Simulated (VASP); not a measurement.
# B (P6_3/mmc) in VASP: single point with LDA

Aim: the single point of B with LDA.

Everything below comes from runs of VASP 6.6.1. Logs are shortened: lines on timing, memory, paths and dates and some standing lists are left out, and cuts for length are marked.

### 1 The cell of the first run

Symmetry: P6_3/mmc, No. 194, hexagonal system. Conventional cell: a = 2.100 Å, b = 2.100 Å, c = 3.403 Å, α = 90.00°, β = 90.00°, γ = 120.00°. Within 2.8 Å of B (site symmetry -6m2) lie 12 B at 2.09 to 2.10 Å.

This isn't the form of B at room conditions, which is rhombohedral.

### 2 Single point, LDA

INCAR reads:

```
SYSTEM = B
ALGO     = Normal         ! electronic algorithm
EDIFF    = 1E-6           ! SCF threshold, eV
ENCUT    = 500            ! plane-wave cutoff, eV
GGA      = CA             ! functional
GGA_COMPAT= .FALSE.      
ISIF     = 2              ! what is computed and relaxed
ISMEAR   = -1             ! smearing method
LASPH    = .TRUE.         ! aspherical terms in the spheres
LCHARG   = .FALSE.        ! write CHGCAR
LREAL    = .FALSE.        ! projectors in reciprocal space
LWAVE    = .FALSE.        ! write WAVECAR
NBANDS   = 10             ! bands
NELM     = 120            ! most SCF steps
PREC     = Accurate       ! precision mode
SIGMA    = 0.05           ! smearing width, eV
```

KPOINTS reads:

```
k-points
0
G
  16 16 9
  0 0 0
```

POSCAR reads:

```
B
1.0
    2.1003865828      0.0000000000      0.0000000000
   -1.0501932914      1.8189881384      0.0000000000
    0.0000000000      0.0000000000      3.4026262641
B
2
Direct
    0.3333333333      0.6666666667      0.2500000000
    0.6666666667      0.3333333333      0.7500000000
```

Potentials or basis: VASP PAW LDA potentials, release 64 (B).

On the command line:

```
$ cat potpaw_LDA.64/B/POTCAR > POTCAR
$ mpirun -np 1 vasp_std > vasp.out
```

OUTCAR:

```text
SYSTEM = B
   EDIFF = 1E-6
   ENCUT = 500
   GGA = CA
   ISIF = 2
   ISMEAR = -1
   LASPH = .TRUE.
   LREAL = .FALSE.
   NELM = 120
   PREC = Accurate

 ion  position               nearest neighbor table
   1  0.333  0.667  0.250-   2 2.09   2 2.09   2 2.09   2 2.09   2 2.09   2 2.09
   2  0.667  0.333  0.750-   1 2.09   1 2.09   1 2.09   1 2.09   1 2.09   1 2.09

  LATTYP: Found a hexagonal cell.
 ALAT       =     2.1003865828
 C/A-ratio  =     1.6200000000

  Lattice vectors:

 A1 = (   2.1003865828,   0.0000000000,   0.0000000000)
 A2 = (  -1.0501932914,   1.8189881384,   0.0000000000)
 A3 = (   0.0000000000,   0.0000000000,   3.4026262641)

Analysis of symmetry for initial positions (statically):
=====================================================================
 Subroutine PRICEL returns:
 Original cell was already a primitive cell.

 Routine SETGRP: Setting up the symmetry group for a
 hexagonal supercell.

 Subroutine GETGRP returns: Found 24 space group operations
 (whereof 12 operations were pure point group operations)
 out of a pool of 24 trial point group operations.

The static configuration has the point symmetry D_3d.
 The point group associated with its full space group is D_6h.

Analysis of symmetry for dynamics (positions and initial velocities):
=====================================================================
 Subroutine PRICEL returns:
 Original cell was already a primitive cell.

 Routine SETGRP: Setting up the symmetry group for a
 hexagonal supercell.

 Subroutine GETGRP returns: Found 24 space group operations
 (whereof 12 operations were pure point group operations)
 out of a pool of 24 trial point group operations.

The dynamic configuration has the point symmetry D_3d.
 The point group associated with its full space group is D_6h.

 Subroutine INISYM returns: Found 24 space group operations
 (whereof 12 operations are pure point group operations),
 and found     1 'primitive' translations

----------------------------------------------------------------------------------------

                                     Primitive cell

  volume of cell :      13.0000

  direct lattice vectors                    reciprocal lattice vectors
     2.100386583  0.000000000  0.000000000     0.476102832  0.274878098  0.000000000
    -1.050193291  1.818988138  0.000000000     0.000000000  0.549756196  0.000000000
     0.000000000  0.000000000  3.402626264     0.000000000  0.000000000  0.293890637

  length of vectors
     2.100386583  2.100386583  3.402626264     0.549756196  0.549756196  0.293890637

  position of ions in fractional coordinates (direct lattice)
     0.333333333  0.666666667  0.250000000
     0.666666667  0.333333333  0.750000000

  ion indices of the primitive-cell ions
   primitive index   ion index
                 1           1
                 2           2

----------------------------------------------------------------------------------------

 KPOINTS: k-points

Automatic generation of k-mesh.
 Grid dimensions read from file:
 generate k-points for:   16   16    9

 Generating k-lattice:

  Cartesian coordinates                     Fractional coordinates (reciprocal lattice)
     0.029756427  0.017179881  0.000000000     0.062500000  0.000000000  0.000000000
     0.000000000  0.034359762  0.000000000     0.000000000  0.062500000  0.000000000
     0.000000000  0.000000000  0.032654515     0.000000000  0.000000000  0.111111111

  Length of vectors
     0.034359762  0.034359762  0.032654515

  Shift w.r.t. Gamma in fractional coordinates (k-lattice)
     0.000000000  0.000000000  0.000000000

 Subroutine IBZKPT returns following result:
 ===========================================

 Found    150 irreducible k-points:

 Following reciprocal coordinates:
            Coordinates               Weight
  0.000000  0.000000  0.000000      1.000000
  0.062500  0.000000  0.000000      6.000000
  0.125000  0.000000  0.000000      6.000000
  0.187500  0.000000  0.000000      6.000000
  0.250000  0.000000  0.000000      6.000000
  0.312500  0.000000  0.000000      6.000000
[... 16 lines left out ...]
  0.187500  0.187500  0.000000      6.000000
  0.250000  0.187500  0.000000     12.000000
 [... further k-points ...]
   k-points           NKPTS =    150   k-points in BZ     NKDIM =    150   number of bands    NBANDS=     10
   number of dos      NEDOS =    301   number of ions     NIONS =      2
   total plane-waves  NPLWV =   7168
   dimension x,y,z NGX =    16 NGY =   16 NGZ =   28
   dimension x,y,z NGXF=    32 NGYF=   32 NGZF=   56
   ions per type =               2
   NGX,Y,Z   is equivalent  to a cutoff of  12.66, 12.66, 13.68 a.u.
   NGXF,Y,Z  is equivalent  to a cutoff of  25.33, 25.33, 27.36 a.u.
 SYSTEM =  B
   PREC   = accura    normal or accurate (medium, high low for compatibility)
   ISTART =      0    job   : 0-new  1-cont  2-samecut
   ICHARG =      2    charge: 1-file 2-atom 10-const
   ISPIN  =      1    spin polarized calculation?
   LNONCOLLINEAR =      F non collinear calculations
   LSORBIT =      F    spin-orbit coupling
   LASPH  =      T    aspherical Exc in radial PAW
   ENCUT  =  500.0 eV  36.75 Ry    6.06 a.u.   3.83  3.83  6.20*2*pi/ulx,y,z
   NELM   =    120;   NELMIN=  2; NELMDL= -5     # of ELM steps
   EDIFF  = 0.1E-05   stopping-criterion for ELM
   LREAL  =      F    real-space projection
   EDIFFG = 0.1E-04   stopping-criterion for IOM
   NSW    =      0    number of steps for IOM
   IBRION =     -1    ionic relax: 0-MD 1-quasi-New 2-CG
   NFREE  =      0    steps in history (QN), initial steepest desc. (CG)
   ISIF   =      2    stress and relaxation
   ISYM   =      2    0-nonsym 1-usesym 2-fastsym
   POTIM  = 0.5000    time-step for ionic-motion
   TEBEG  =    0.0;   TEEND  =   0.0 temperature during run
   PSTRESS=    0.0 pullay stress
   NELECT =       6.0000    total number of electrons
   NUPDOWN=      -1.0000    fix difference up-down
   EMIN   =  10.00;   EMAX   =-10.00  energy-range for DOS
   EFERMI =   0.00;   METHOD = LEGACY
   ISMEAR =    -1;   SIGMA  =   0.05  broadening in eV -4-tet -1-fermi 0-gaus
   EFERMI_NEDOS =   21; number of points for ismear=-14 and -15
   IALGO  =     38    algorithm
   IMIX   =      4    mixing-type and parameters
     AMIX     =   0.40;   BMIX     =  1.00
     AMIX_MAG =   1.60;   BMIX_MAG =  1.00
  volume/ion in A,a.u.               =       6.50        43.86
  Fermi-wavevector in a.u.,A,eV,Ry     =   1.265156  2.390798 21.777758  1.600620
  Thomas-Fermi vector in A             =   2.398424
   LORBIT       =      0    0 simple, 1 ext, 2 COOP (PROOUT), +10 PAW based schemes
   GGA     = CA    functional components
   LHFCALC =     F    Hartree Fock is set to
   AEXX    =    0.0000 exact exchange contribution
   IVDW    =     0    specifies the selected vdW correction
   LEPSILON=     F    determine dielectric tensor
   LRPA    =     F    only Hartree local field effects (RPA)
 non-spin polarized calculation
  energy-cutoff  :      500.00
  volume of cell :       13.00
 maximum number of plane-waves:       340
 NGX is ok and might be reduce to    16

 number of electron       6.0000000 magnetization

 Free energy of the ion-electron system (eV)
  ---------------------------------------------------
  ext. energy  EPLUGINS =         0.00000000
  ---------------------------------------------------
  free energy    TOTEN  =       -11.70208280 eV

  energy without entropy =      -11.69816743  energy(sigma->0) =      -11.70012512

 E-fermi :   9.5246     XC(G=0): -12.6301

 val. band max:        9.4713381499   @ k =   0.2500   0.1875   0.0000
 cond. band min:       9.5529171358   @ k =   0.5000   0.0000   0.1111
 fundamental gap:      0.0815789859
 Fermi energy:         9.5245900457

 k-point     1 :       0.0000    0.0000    0.0000
  band No.  band energies     occupation
      1      -8.3569      2.00000
      2       0.4548      2.00000
      3       4.2728      2.00000
      4      20.9387      0.00000
      5      20.9387      0.00000
      6      23.5486      0.00000
      7      23.5486      0.00000
      8      24.1018      0.00000
      9      38.3674      0.00000
     10      38.8545      0.00000

 k-point     2 :       0.0625    0.0000    0.0000
  band No.  band energies     occupation
      1      -8.2147      2.00000
      2       0.6191      2.00000
      3       4.3634      2.00000
      4      20.1681      0.00000
      5      20.4510      0.00000
      6      23.3926      0.00000
      7      23.6297      0.00000
      8      23.9847      0.00000
      9      35.8933      0.00000
     10      38.3356      0.00000

 k-point     3 :       0.1250    0.0000    0.0000
  band No.  band energies     occupation
      1      -7.7882      2.00000
      2       1.1108      2.00000
      3       4.6296      2.00000
      4      18.1799      0.00000
      5      19.3848      0.00000
      6      22.8552      0.00000
      7      23.5747      0.00000
      8      23.5759      0.00000
      9      33.1568      0.00000
     10      37.8302      0.00000

 k-point     4 :       0.1875    0.0000    0.0000
  band No.  band energies     occupation
      1      -7.0780      2.00000
      2       1.9257      2.00000
      3       5.0480      2.00000
      4      15.5600      0.00000
      5      18.1911      0.00000
      6      21.8722      0.00000
      7      22.7052      0.00000
      8      23.2127      0.00000
      9      30.7230      0.00000
     10      35.5237      0.00000
[... 222 lines left out ...]
 k-point    22 :       0.4375    0.1250    0.0000
  band No.  band energies     occupation
      1       0.5284      2.00000
      2       1.5677      2.00000
      3       9.4611      1.56133
      4      10.9409      0.00000
      5      11.4028      0.00000
      6      13.2037      0.00000
      7      15.2390      0.00000
      8      19.9446      0.00000
      9      26.6201      0.00000
     10      29.8339      0.00000

 k-point    23 :       0.1875    0.1875    0.0000
  band No.  band energies     occupation
      1      -4.5266      2.00000
      2       4.7995      2.00000
      3       6.2641      2.00000
      4      11.4513      0.00000
      5      12.4844      0.00000
      6      19.3954      0.00000
      7      19.7487      0.00000
      8      19.9787      0.00000
      9      28.5326      0.00000
     10      33.2494      0.00000

 k-point    24 :       0.2500    0.1875    0.0000
  band No.  band energies     occupation
      1      -3.1165      2.00000
      2       6.3210      2.00000
      3       6.3369      2.00000
      4       9.4713      1.48730
      5      11.6216      0.00000
      6      17.6024      0.00000
      7      18.1193      0.00000
      8      19.3505      0.00000
      9      26.3976      0.00000
     10      33.4684      0.00000

 [... further k-points ...]

------------------------ aborting loop because EDIFF is reached ----------------------------------------

  FORCE on cell =-STRESS in cart. coord.  units (eV):
  Direction    XX          YY          ZZ          XY          YZ          ZX
  --------------------------------------------------------------------------------------
  -------------------------------------------------------------------------------------
  Total       -2.6079360     -2.6079360     -0.9709735      0.0000000      0.0000000      0.0000000
  in kB     -321.4135373   -321.4135372   -119.6670565      0.0000000      0.0000000      0.0000000
  external PRESSURE =    -254.1647103 kB  Pullay stress =       0.0000000 kB

 VOLUME and BASIS-vectors are now :
 -----------------------------------------------------------------------------
  energy-cutoff  :      500.00
  volume of cell :       13.00
      direct lattice vectors                 reciprocal lattice vectors
     2.100386583  0.000000000  0.000000000     0.476102832  0.274878098  0.000000000
    -1.050193291  1.818988138  0.000000000     0.000000000  0.549756196  0.000000000
     0.000000000  0.000000000  3.402626264     0.000000000  0.000000000  0.293890637

 POSITION                                       TOTAL-FORCE (eV/Angst)
 -----------------------------------------------------------------------------------
     -0.00000      1.21266      0.85066         0.000000      0.000000      0.000000
      1.05019      0.60633      2.55197        -0.000000     -0.000000      0.000000
 -----------------------------------------------------------------------------------
    total drift:                               -0.000000      0.000000     -0.000000

  FREE ENERGIE OF THE ION-ELECTRON SYSTEM (eV)
  ---------------------------------------------------
  free  energy   TOTEN  =       -11.7020827983 eV

  energy  without entropy=      -11.6981674340  energy(sigma->0) =      -11.70012512
```

It took 7.9 s on 1 thread of Intel Xeon 8481C, shared host; peak memory 0.12 GiB.

What came out:

* Free energy: -11.7021 eV
* Pressure: -25.4 GPa
* Band gap on the k mesh: zero (bands 3 and 4 overlap by 8.46 eV)

Caveat: the stress differs along the axes, from -32 to -12 GPa.

The gap in the log of VASP goes by the Fermi energy; the results here count the filled bands.